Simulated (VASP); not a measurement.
# Zn in VASP: single point with PBE

Aim: the single point of Zn with PBE.

Everything below comes from runs of VASP 6.6.1. Logs are shortened: lines on timing, memory, paths and dates and some standing lists are left out, and cuts for length are marked.

## Step 1: The cell of the first run

The cell holds a sublattice, 6 atoms: a = 5.393 Å, b = 5.393 Å, c = 5.393 Å, α = 60.00°, β = 60.00°, γ = 60.00°.

## Step 2: Single point, PBE

Input file INCAR:

```
SYSTEM = Zn
PREC = Accurate
ENCUT = 400
EDIFF = 1E-6
ISMEAR = 0
SIGMA = 0.1
LREAL = .FALSE.
LASPH = .TRUE.
NELM = 120
ALGO = Normal
ISIF = 2
LWAVE = .FALSE.
LCHARG = .TRUE.
GGA = PE
LELF = .TRUE.
LVHAR = .TRUE.
NBANDS = 45
GGA_COMPAT = .FALSE.
```

Input file KPOINTS:

```
regular mesh
0
G
  8 8 8
  0 0 0
```

Input file POSCAR:

```
Zn
1.0
    0.0000000000      3.8137177120      3.8137177120
    3.8137177120      0.0000000000      3.8137177120
    3.8137177120      3.8137177120      0.0000000000
Zn
6
Direct
    0.5000000000      0.5000000000      0.0000000000
    0.5000000000      0.0000000000      0.5000000000
    0.0000000000      0.0000000000      0.5000000000
    0.0000000000      0.5000000000      0.0000000000
    0.0000000000      0.5000000000      0.5000000000
    0.5000000000      0.0000000000      0.0000000000
```

Potentials or basis: VASP PAW PBE potentials, release 64 (Zn).

The run is started by

```bash
$ cat potpaw_PBE.64/Zn/POTCAR > POTCAR
$ mpirun -np 1 vasp_std > vasp.out
```

OUTCAR:

```text
SYSTEM = Zn
   PREC = Accurate
   ENCUT = 400
   EDIFF = 1E-6
   ISMEAR = 0
   LREAL = .FALSE.
   LASPH = .TRUE.
   NELM = 120
   ISIF = 2
   GGA = PE

 ion  position               nearest neighbor table
   1  0.500  0.500  0.000-   4 2.70   6 2.70   2 2.70   5 2.70   2 2.70   6 2.70   4 2.70   5 2.70

   2  0.500  0.000  0.500-   3 2.70   6 2.70   1 2.70   6 2.70   1 2.70   5 2.70   3 2.70   5 2.70

   3  0.000  0.000  0.500-   2 2.70   5 2.70   4 2.70   6 2.70   4 2.70   5 2.70   2 2.70   6 2.70

   4  0.000  0.500  0.000-   1 2.70   5 2.70   3 2.70   5 2.70   3 2.70   6 2.70   1 2.70   6 2.70

   5  0.000  0.500  0.500-   3 2.70   4 2.70   1 2.70   4 2.70   2 2.70   3 2.70   1 2.70   2 2.70

   6  0.500  0.000  0.000-   1 2.70   2 2.70   2 2.70   3 2.70   1 2.70   4 2.70   3 2.70   4 2.70

  LATTYP: Found a face centered cubic cell.
 ALAT       =     7.6274354240

  Lattice vectors:

 A1 = (   0.0000000000,   3.8137177120,   3.8137177120)
 A2 = (   3.8137177120,   0.0000000000,   3.8137177120)
 A3 = (   3.8137177120,   3.8137177120,   0.0000000000)

Analysis of symmetry for initial positions (statically):
=====================================================================
 Subroutine PRICEL returns following result:

  LATTYP: Found a simple cubic cell.
 ALAT       =     3.8137177120

  Lattice vectors:

 A1 = (  -3.8137177120,   0.0000000000,   0.0000000000)
 A2 = (   0.0000000000,   0.0000000000,   3.8137177120)
 A3 = (   0.0000000000,   3.8137177120,   0.0000000000)

   2 primitive cells build up your supercell.

 Routine SETGRP: Setting up the symmetry group for a
 face centered cubic supercell.

 Subroutine GETGRP returns: Found 48 space group operations
 (whereof 48 operations were pure point group operations)
 out of a pool of 48 trial point group operations.

The static configuration has the point symmetry O_h .

Analysis of symmetry for dynamics (positions and initial velocities):
=====================================================================
 Subroutine PRICEL returns following result:

  LATTYP: Found a simple cubic cell.
 ALAT       =     3.8137177120

  Lattice vectors:

 A1 = (  -3.8137177120,   0.0000000000,   0.0000000000)
 A2 = (   0.0000000000,   0.0000000000,   3.8137177120)
[... 111 lines left out ...]
   ENCUT  =  400.0 eV  29.40 Ry    5.42 a.u.   8.80  8.80  8.80*2*pi/ulx,y,z
   NELM   =    120;   NELMIN=  2; NELMDL= -5     # of ELM steps
   EDIFF  = 0.1E-05   stopping-criterion for ELM
   LREAL  =      F    real-space projection
   EDIFFG = 0.1E-04   stopping-criterion for IOM
   NSW    =      0    number of steps for IOM
   IBRION =     -1    ionic relax: 0-MD 1-quasi-New 2-CG
   NFREE  =      0    steps in history (QN), initial steepest desc. (CG)
   ISIF   =      2    stress and relaxation
   ISYM   =      2    0-nonsym 1-usesym 2-fastsym
   POTIM  = 0.5000    time-step for ionic-motion
   TEBEG  =    0.0;   TEEND  =   0.0 temperature during run
   PSTRESS=    0.0 pullay stress
   NELECT =      72.0000    total number of electrons
   NUPDOWN=      -1.0000    fix difference up-down
   EMIN   =  10.00;   EMAX   =-10.00  energy-range for DOS
   EFERMI =   0.00;   METHOD = LEGACY
   ISMEAR =     0;   SIGMA  =   0.10  broadening in eV -4-tet -1-fermi 0-gaus
   EFERMI_NEDOS =   21; number of points for ismear=-14 and -15
   IALGO  =     38    algorithm
   IMIX   =      4    mixing-type and parameters
     AMIX     =   0.40;   BMIX     =  1.00
     AMIX_MAG =   1.60;   BMIX_MAG =  1.00
  volume/ion in A,a.u.               =      18.49       124.77
  Fermi-wavevector in a.u.,A,eV,Ry     =   1.417404  2.678506 27.334585  2.009035
  Thomas-Fermi vector in A             =   2.538638
   LORBIT       =      0    0 simple, 1 ext, 2 COOP (PROOUT), +10 PAW based schemes
   GGA     = PE    functional components
   LHFCALC =     F    Hartree Fock is set to
   AEXX    =    0.0000 exact exchange contribution
   IVDW    =     0    specifies the selected vdW correction
   LEPSILON=     F    determine dielectric tensor
   LRPA    =     F    only Hartree local field effects (RPA)
 non-spin polarized calculation
 Gauss-broadening in eV      SIGMA  =   0.10
  energy-cutoff  :      400.00
  volume of cell :      110.94
 maximum number of plane-waves:      2044
   NGX = 17   NGY = 17   NGZ = 17

 number of electron      71.9999928 magnetization

 Free energy of the ion-electron system (eV)
  ---------------------------------------------------
  ext. energy  EPLUGINS =         0.00000000
  ---------------------------------------------------
  free energy    TOTEN  =        -5.69368850 eV

  energy without entropy =       -5.68260295  energy(sigma->0) =       -5.68814572

 E-fermi :   1.7106     XC(G=0): -10.4210

 val. band max:        1.6688299728   @ k =   0.5000   0.1250   0.0000
 cond. band min:       1.7217596397   @ k =   0.2500   0.0000   0.0000
 fundamental gap:      0.0529296669
 Fermi energy:         1.7106345196

 k-point     1 :       0.0000    0.0000    0.0000
  band No.  band energies     occupation
      1      -7.6469      2.00000
      2      -6.3175      2.00000
      3      -6.3175      2.00000
      4      -6.3175      2.00000
      5      -6.2397      2.00000
      6      -6.2397      2.00000
[... 1141 lines left out ...]
     44       8.8532      0.00000
     45       9.0183      0.00000

 [... further k-points ...]

------------------------ aborting loop because EDIFF is reached ----------------------------------------

  FORCE on cell =-STRESS in cart. coord.  units (eV):
  Direction    XX          YY          ZZ          XY          YZ          ZX
  --------------------------------------------------------------------------------------
  -------------------------------------------------------------------------------------
  Total       -1.4015848     -1.4015848     -1.4015848      0.0000000     -0.0000000     -0.0000000
  in kB      -20.2420427    -20.2420427    -20.2420427      0.0000000     -0.0000000     -0.0000000
  external PRESSURE =     -20.2420427 kB  Pullay stress =       0.0000000 kB

 VOLUME and BASIS-vectors are now :
 -----------------------------------------------------------------------------
  energy-cutoff  :      400.00
  volume of cell :      110.94
      direct lattice vectors                 reciprocal lattice vectors
     0.000000000  3.813717712  3.813717712    -0.131105666  0.131105666  0.131105666
     3.813717712  0.000000000  3.813717712     0.131105666 -0.131105666  0.131105666
     3.813717712  3.813717712  0.000000000     0.131105666  0.131105666 -0.131105666

 POSITION                                       TOTAL-FORCE (eV/Angst)
 -----------------------------------------------------------------------------------
      1.90686      1.90686      3.81372        -0.000000     -0.000000      0.000000
      1.90686      3.81372      1.90686         0.000000     -0.000000      0.000000
      1.90686      1.90686      0.00000        -0.000000      0.000000     -0.000000
      1.90686      0.00000      1.90686        -0.000000      0.000000     -0.000000
      3.81372      1.90686      1.90686         0.000000     -0.000000     -0.000000
      0.00000      1.90686      1.90686         0.000000      0.000000      0.000000
 -----------------------------------------------------------------------------------
    total drift:                                0.000000      0.000000      0.000000

  FREE ENERGIE OF THE ION-ELECTRON SYSTEM (eV)
  ---------------------------------------------------
  free  energy   TOTEN  =        -5.6936885014 eV

  energy  without entropy=       -5.6826029479  energy(sigma->0) =       -5.68814572
```

OSZICAR:

```text
N       E                     dE             d eps       ncg     rms          rms(c)
DAV:   1     0.447010956898E+03    0.44701E+03   -0.29974E+04  2634   0.203E+03
DAV:   2     0.296149829239E+02   -0.41740E+03   -0.40666E+03  2610   0.407E+02
DAV:   3    -0.553410383089E+01   -0.35149E+02   -0.34724E+02  2735   0.127E+02
DAV:   4    -0.620071281078E+01   -0.66661E+00   -0.66547E+00  2873   0.193E+01
DAV:   5    -0.620219038449E+01   -0.14776E-02   -0.14775E-02  2736   0.830E-01    0.545E+00
DAV:   6    -0.572402891330E+01    0.47816E+00   -0.25474E+00  3072   0.205E+01    0.423E+00
DAV:   7    -0.570415823731E+01    0.19871E-01   -0.10287E-01  2735   0.324E+00    0.215E+00
DAV:   8    -0.569365696701E+01    0.10501E-01   -0.10105E-02  2770   0.706E-01    0.102E-01
DAV:   9    -0.569365989976E+01   -0.29328E-05   -0.10586E-03  2922   0.259E-01    0.692E-02
DAV:  10    -0.569368854992E+01   -0.28650E-04   -0.17650E-04  2735   0.904E-02    0.755E-03
DAV:  11    -0.569368850137E+01    0.48549E-07   -0.14541E-06  2247   0.764E-03
   1 F= -.56936885E+01 E0= -.56881457E+01  d E =-.110856E-01
```

Wall time 2 min (1 thread of Intel Xeon 8259CL, shared host); peak memory 0.23 GiB.

Results:

```yaml
Free_energy: -5.6937 eV
Pressure: -2.0 GPa
Band_gap_on_the_k_mesh: zero (band 36 reaches 2.18 eV, above the bottom of band 37 at 0.62 eV)
```
